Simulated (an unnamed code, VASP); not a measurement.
# Sr2BeTe3: VASP beside the unnamed code

```
Sr Be Te
1.0
     4.68030    0.00000    0.00000
    -2.34015    4.05326    0.00000
     0.00000    0.00000   12.74118
Sr Be Te
2 1 3
Direct
  0.33333 0.66667 0.48790
  0.66667 0.33333 0.86377
  0.00000 0.00000 0.17704
  0.00000 0.00000 0.98748
  0.33333 0.66667 0.23204
  0.66667 0.33333 0.61317
```

Alike in both runs: functional PBE; k mesh 6 × 6 × 2; occupations gaussian, width 0.02 eV; no spin polarisation.

The unnamed code relaxed the structure, and its values are those at the end. VASP's run is a single point on that final structure, the one shown.

```csv
,VASP,unnamed code
version,VASP 6.6.1,unnamed code
potentials or method,"VASP PAW PBE potentials, release 64 (Sr_sv, Be, Te)","scalar-relativistic, plane waves, PAW"
plane-wave cutoff (eV),520,420
valence electrons in the cell,40,70
```

The unnamed code gave:

- gap on the k mesh at the Fermi level (eV): 1.48
- least direct gap on the mesh (eV): 1.48
- pressure (GPa): 0.0
- rms of the force components (eV/Å): 0.003

Q: What did VASP give for the same quantities?

A: gap on the k mesh at the Fermi level (eV): 1.48; least direct gap on the mesh (eV): 1.48; pressure (GPa): 0.1; rms of the force components (eV/Å): 0.005.

VASP's potentials hold 40 valence electrons a cell and the unnamed code's 70, so a difference there can come from the potentials and not from the codes.

Spin-orbit coupling is off throughout.

How long it took:

|  | VASP | unnamed code |
| --- | --- | --- |
| wall time | not given | 83 s |
| run on | 1 core | 1 thread |
| processor | virtual AMD Turin | Intel Xeon at 2.7 GHz |
| launch command | `mpirun -np 1 vasp_std > vasp.out` | `dft run input.yaml --threads 1 --pin off --max-ram 2560MiB --backend cpu --events-out ev --progress --plain --runs-dir out` |

Each time is that of a single run on a host shared with other jobs, which can slow it. The unnamed code's time covers its whole relaxation, of 5 steps. The unnamed code was a development build.
